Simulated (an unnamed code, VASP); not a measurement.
# One calculation of GaN, two programs

File POSCAR:

```
GaN
1.0
    0.0000000000      2.2489367689      2.2489367689
    2.2489367689      0.0000000000      2.2489367689
    2.2489367689      2.2489367689      0.0000000000
Ga N
1 1
Direct
   -0.0013399330      0.0013399330     -0.0013399330
    0.7566698185      0.7433301815      0.7566698185
```

Contents of INCAR.step1:

```
PREC = Accurate
ENCUT = 520
ISMEAR = 0
SIGMA = 0.05
LREAL = F
LASPH = T
NELM = 100
NBANDS = 16
GGA = PE
ALGO = Normal
EDIFF = 1E-4
LWAVE = T
LCHARG = F
```

INCAR.step2

```
PREC = Accurate
ENCUT = 520
EDIFF = 1E-6
ISMEAR = 0
SIGMA = 0.05
LREAL = F
LASPH = T
NELM = 100
ALGO = Normal
ISIF = 2
LWAVE = F
LCHARG = F
METAGGA = R2SCAN
LMIXTAU = T
NBANDS = 16
ISTART = 1
```

File KPOINTS:

```
regular mesh
0
Gamma
  10 10 10
```

Input for the unnamed code:

```yaml
crystal:
  lattice:
    - [0.0, 2.2489367689, 2.2489367689]
    - [2.2489367689, 0.0, 2.2489367689]
    - [2.2489367689, 2.2489367689, 0.0]
  atoms:
    - { symbol: Ga, position: [-0.001339933, 0.001339933, -0.001339933] }
    - { symbol: "N", position: [0.7566698185, 0.7433301815, 0.7566698185] }
basis:
  ecutwfc: 500
kpoints:
  mp_grid: { grid: [10, 10, 10] }
hamiltonian:
  xc: r2scan
scf:
  occupations: { method: gaussian, width: 0.05 }
output:
  forces: true
  stress: true
  eigenvalues: true
```

Change from the starting cell: mode 4 (546.1 1/cm) frozen in, largest displacement +0.030 Å.

Alike in both runs: task single point; functional r2SCAN; k mesh 10 × 10 × 10; occupations gaussian, width 0.05 eV; no spin polarisation.

|  | VASP | unnamed code |
| --- | --- | --- |
| version | VASP 6.6.1 | unnamed code |
| potentials or method | VASP PAW PBE potentials, release 64 (Ga_d, N) | scalar-relativistic, plane waves, PAW |
| plane-wave cutoff (eV) | 520 | 500 |
| valence electrons in the cell | 18 | 18 |

```tsv
	VASP	unnamed code	unnamed code less VASP
gap on the k mesh at the Fermi level (eV)	2.09	2.10	+0.007
least direct gap on the mesh (eV)	2.09	2.10	+0.007
pressure (GPa)	1.2	0.1	-1.06
traceless stress, the component that is largest in VASP (GPa)	2.26	2.14	-0.126
rms of the force components (eV/Å)	0.271	0.266	-0.0057
```

VASP's potentials were made for PBE, not for r2SCAN. Atom by atom the forces differ by 0.006 eV/Å (rms over components). The functional is the same, so the differences come from potentials, cutoffs and numerics.

Run times:

- unnamed code: 4.6 s of wall time on 2 threads of an Intel Xeon Platinum 8375C (Ice Lake), started by `dft run input.yaml --threads 2 --pin off --max-ram 5120MiB --backend cpu --events-out ev --progress --plain --runs-dir out`.

Each time is that of a single run on a shared host, so it is rough. A run may also have computed things that aren't shown. The unnamed code was a development build.
